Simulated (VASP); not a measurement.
## Ce: single point with PBE

Ce:

```
Ce
1.0
    -1.87055    1.87055    1.87055
     1.87055   -1.87055    1.87055
     1.87055    1.87055   -1.87055
Ce
1
Direct
  0.00000 0.00000 0.00000
```

This isn't the form of Ce at room conditions, which is fcc.

```
Program             : VASP 6.6.1
Task                : single point
Functional          : PBE
Potentials or basis : VASP PAW PBE potentials, release 64 (Ce)
Cutoff              : 520 eV
k mesh              : 40 × 40 × 40
Occupations         : fermi-dirac, width 0.0612256 eV
Spin                : no spin polarisation
```

The pressure is 1.3 GPa and the band gap on the k mesh is zero (bands 6 and 7 overlap by 1.13 eV).

Levels at points of the mesh, in eV from the Fermi level:
```csv
k point,band 3,band 4,band 5,band 6,band 7,band 8,band 9,band 10
"(0.00, 0.00, 0.00)",-15.78,-15.78,-2.71,0.12,0.12,0.12,1.04,1.04
"(0.50, 0.00, 0.00)",-16.67,-15.85,-2.23,-0.47,0.19,0.42,0.60,0.86
"(0.50, 0.50, 0.50)",-17.70,-17.70,-2.81,-2.81,0.30,0.63,0.63,0.63
```

Wall time 3.7 min on 1 thread of Intel(R) Xeon(R) 6975P-C (Granite Rapids) (shared host), peak memory 0.7 GiB.

Caveat: spin-orbit coupling is left out, which moves the levels of the heavy elements; semilocal functionals describe open f shells poorly, which spoils levels, moments and volumes. Spin polarisation is off, so any magnetic state and its effect on volume and gap are missing.
